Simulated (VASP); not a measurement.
A run of VASP 6.6.1 is set up as follows.

The input INCAR:

```
SYSTEM = CoSn3
PREC = Accurate
ENCUT = 520
EDIFF = 1E-6
ISMEAR = 0
SIGMA = 0.1
LREAL = .False.
LASPH = .True.
NELM = 100
ALGO = Fast
ISIF = 2
LWAVE = .False.
LCHARG = .True.
GGA = PS
LELF = .True.
LVHAR = .True.
NBANDS = 34
```

KPOINTS

```
regular mesh
0
Gamma
  10 10 10
  0 0 0
```

File POSCAR:

```
CoSn3
1.0
    4.3976643244      0.0000000000      0.0000000000
    0.0000000000      4.3976643244      0.0000000000
    0.0000000000      0.0000000000      4.3976643244
Sn Co
3 1
Direct
    0.0000000000      0.5000000000      0.5000000000
    0.5000000000      0.0000000000      0.5000000000
    0.5000000000      0.5000000000      0.0000000000
    0.0000000000      0.0000000000      0.0000000000
```

Potentials or basis: VASP PAW PBE potentials, release 64 (Sn_d, Co).

The run is started by

```bash
$ cat potpaw_PBE.64/Sn_d/POTCAR potpaw_PBE.64/Co/POTCAR > POTCAR
$ mpirun -np 1 vasp_std > vasp.out
```

Task: Estimate the band gap on the k mesh.

Result: Zero (an odd number of electrons rules out a gap without spin polarisation).

Task: What does it give for the pressure?

Result: -1.3 GPa.

Caveat: the PAW data sets were made with another functional, which shifts forces and pressure a little; spin-orbit coupling is left out, which moves the levels of the heavy elements; the run has no spin polarisation. Spin polarisation is off, so any magnetic state and its effect on volume and gap are missing.

The PBEsol single point behind this (4 atoms in its input) needed 1.9 min of wall time on one MPI rank of AMD EPYC 9R45 (Zen 5). The host was shared with other jobs, which can slow a run.
